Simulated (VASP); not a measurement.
# TiO2 in VASP: a series of runs, part 2 of 3

VASP 6.6.1. Earlier steps stand in the parts before.

### Step 3. Single point, PBE+D3(BJ)

Input file INCAR:

```
SYSTEM = TiO2
ALGO = Normal
DIPOL = 0.5 0.5 0.500
EDIFF = 1E-6
ENCUT = 520
GGA = PE
GGA_COMPAT = .FALSE.
IDIPOL = 3
ISIF = 2
ISMEAR = 0
IVDW = 12
LASPH = .TRUE.
LCHARG = .FALSE.
LDIPOL = .TRUE.
LREAL = .FALSE.
LWAVE = .FALSE.
NBANDS = 19
NELM = 120
NELMDL = -8
PREC = Accurate
SIGMA = 0.02
```

Input file KPOINTS:

```
k-points
0
G
  9 9 1
  0 0 0
```

Input file POSCAR:

```
TiO2
1.0
    2.8780000000      0.0000000000      0.0000000000
   -1.4390000000      2.4924211121      0.0000000000
    0.0000000000      0.0000000000     32.0000000000
Ti O
1 2
Direct
    0.0000000000      0.0000000000      0.5000000000
    0.3333333333      0.6666666667      0.5315937500
    0.6666666667      0.3333333333      0.4684062500
```

Potentials or basis: VASP PAW PBE potentials, release 64 (Ti_sv, O).

Run with:

```
cat potpaw_PBE.64/Ti_sv/POTCAR potpaw_PBE.64/O/POTCAR > POTCAR
mpirun -np 1 vasp_std > vasp.out
```

OUTCAR:

```text
SYSTEM = TiO2
   EDIFF = 1E-6
   ENCUT = 520
   GGA = PE
   ISIF = 2
   ISMEAR = 0
   IVDW = 12
   LASPH = .TRUE.
   LREAL = .FALSE.
   NELM = 120
   NELMDL = -8
   PREC = Accurate
 IVDW          = 12

 ion  position               nearest neighbor table
   1  0.000  0.000  0.500-   2 1.95   3 1.95   3 1.95   2 1.95   3 1.95   2 1.95
   2  0.333  0.667  0.532-   1 1.95   1 1.95   1 1.95
   3  0.667  0.333  0.468-   1 1.95   1 1.95   1 1.95

  LATTYP: Found a hexagonal cell.
 ALAT       =     2.8780000000
 C/A-ratio  =    11.1188325226

  Lattice vectors:

 A1 = (   2.8780000000,   0.0000000000,   0.0000000000)
 A2 = (  -1.4390000000,   2.4924211121,   0.0000000000)
 A3 = (   0.0000000000,   0.0000000000,  32.0000000000)

Analysis of symmetry for initial positions (statically):
=====================================================================
 Subroutine PRICEL returns:
 Original cell was already a primitive cell.

 Routine SETGRP: Setting up the symmetry group for a
 hexagonal supercell.

 Subroutine GETGRP returns: Found 12 space group operations
 (whereof 12 operations were pure point group operations)
 out of a pool of 24 trial point group operations.

The static configuration has the point symmetry D_3d.

Analysis of symmetry for dynamics (positions and initial velocities):
=====================================================================
 Subroutine PRICEL returns:
 Original cell was already a primitive cell.

 Routine SETGRP: Setting up the symmetry group for a
 hexagonal supercell.

 Subroutine GETGRP returns: Found 12 space group operations
 (whereof 12 operations were pure point group operations)
 out of a pool of 24 trial point group operations.

The dynamic configuration has the point symmetry D_3d.

 Subroutine INISYM returns: Found 12 space group operations
 (whereof 12 operations are pure point group operations),
 and found     1 'primitive' translations

[... 105 lines left out ...]
  Fermi-wavevector in a.u.,A,eV,Ry     =   0.771243  1.457438  8.092958  0.594816
  Thomas-Fermi vector in A             =   1.872619
   LORBIT       =      0    0 simple, 1 ext, 2 COOP (PROOUT), +10 PAW based schemes
   GGA     = PE    functional components
   LHFCALC =     F    Hartree Fock is set to
   AEXX    =    0.0000 exact exchange contribution
   IVDW    =    12    specifies the selected vdW correction
   LEPSILON=     F    determine dielectric tensor
   LRPA    =     F    only Hartree local field effects (RPA)
 non-spin polarized calculation
 Gauss-broadening in eV      SIGMA  =   0.02
  energy-cutoff  :      520.00
  volume of cell :      229.54
 maximum number of plane-waves:      6275
 NGX is ok and might be reduce to    24
   NGX = 11   NGY = 11   NGZ =119

 number of electron      23.9999993 magnetization

 dipolmoment           0.000000      0.000000     -0.000000 electrons x Angstroem

 Free energy of the ion-electron system (eV)
  ---------------------------------------------------
  ext. energy  EPLUGINS =         0.00000000
  ---------------------------------------------------
  free energy    TOTEN  =       -26.33890835 eV

  energy without entropy =      -26.33890835  energy(sigma->0) =      -26.33890835

 E-fermi :  -6.7677     XC(G=0):  -1.8622

 val. band max:       -6.9167710795   @ k =   0.0000   0.0000   0.0000
 cond. band min:      -3.9038023131   @ k =   0.0000   0.0000   0.0000
 fundamental gap:      3.0129687664
 Fermi energy:        -6.7676838319

 k-point     1 :       0.0000    0.0000    0.0000
  band No.  band energies     occupation
      1     -62.9317      2.00000
      2     -39.2210      2.00000
      3     -38.8605      2.00000
      4     -38.8605      2.00000
      5     -24.3856      2.00000
      6     -22.6106      2.00000
[... 241 lines left out ...]
      6     -22.9921      2.00000
[... 11 lines left out ...]
     18       7.7504      0.00000
     19       8.1095      0.00000

------------------------ aborting loop because EDIFF is reached ----------------------------------------

 vacuum level on the upper side and lower side of the slab       (xc-potential included)        -0.007        -0.007

 Edisp (eV)   -0.43394

 E8    (eV) :    -0.1813

  FORCE on cell =-STRESS in cart. coord.  units (eV):
  Direction    XX          YY          ZZ          XY          YZ          ZX
  --------------------------------------------------------------------------------------
  -------------------------------------------------------------------------------------
  Total       3.65314     3.65314     0.06696    -0.00000     0.00000    -0.00000
  in kB      25.49850    25.49850     0.46738    -0.00000     0.00000    -0.00000
  external pressure =       17.15 kB  Pullay stress =        0.00 kB

 VOLUME and BASIS-vectors are now :
 -----------------------------------------------------------------------------
  energy-cutoff  :      520.00
  volume of cell :      229.54
      direct lattice vectors                 reciprocal lattice vectors
     2.878000000  0.000000000  0.000000000     0.347463516  0.200608155  0.000000000
    -1.439000000  2.492421112  0.000000000     0.000000000  0.401216309  0.000000000
     0.000000000  0.000000000 32.000000000     0.000000000  0.000000000  0.031250000

 POSITION                                       TOTAL-FORCE (eV/Angst)
 -----------------------------------------------------------------------------------
      0.00000      0.00000     16.00000        -0.000000      0.000000      0.000000
     -0.00000      1.66161     17.01100         0.000000     -0.000000      0.059466
      1.43900      0.83081     14.98900        -0.000000      0.000000     -0.059466
 -----------------------------------------------------------------------------------
    total drift:                                0.000000      0.000000      0.000000

  FREE ENERGIE OF THE ION-ELECTRON SYSTEM (eV)
  ---------------------------------------------------
  free  energy   TOTEN  =       -26.7728463558 eV

  energy  without entropy=      -26.7728463558  energy(sigma->0) =      -26.77284636

 vacuum level on the upper side and lower side of the slab         1.683         1.683
```

stdout:

```text
POSCAR found type information on POSCAR TiO
 POSCAR found :  2 types and       3 ions
 scaLAPACK will be used
 LDA part: xc-table for (Slater+PW92), standard interpolation
 POSCAR, INCAR and KPOINTS ok, starting setup
 FFT: planning ... GRIDC
 FFT: planning ... GRID_SOFT
 FFT: planning ... GRID
 WAVECAR not read
 entering main loop
```

It took 76 s on 1 thread of Intel Xeon 6975P-C (Granite Rapids), shared host; peak memory 0.38 GiB.

What came out:

```yaml
Free_energy: -26.7728 eV
Largest_force: 0.059 eV/Å
Band_gap_on_the_k_mesh: 3.01 eV
Dispersion_energy_per_atom: -0.145 eV
```

Forces on the atoms (eV/Å):
```
Ti   0.000  0.000  0.000
O    0.000  0.000  0.059
O    0.000  0.000 -0.059
```

(Continued in part 3 of 3.)
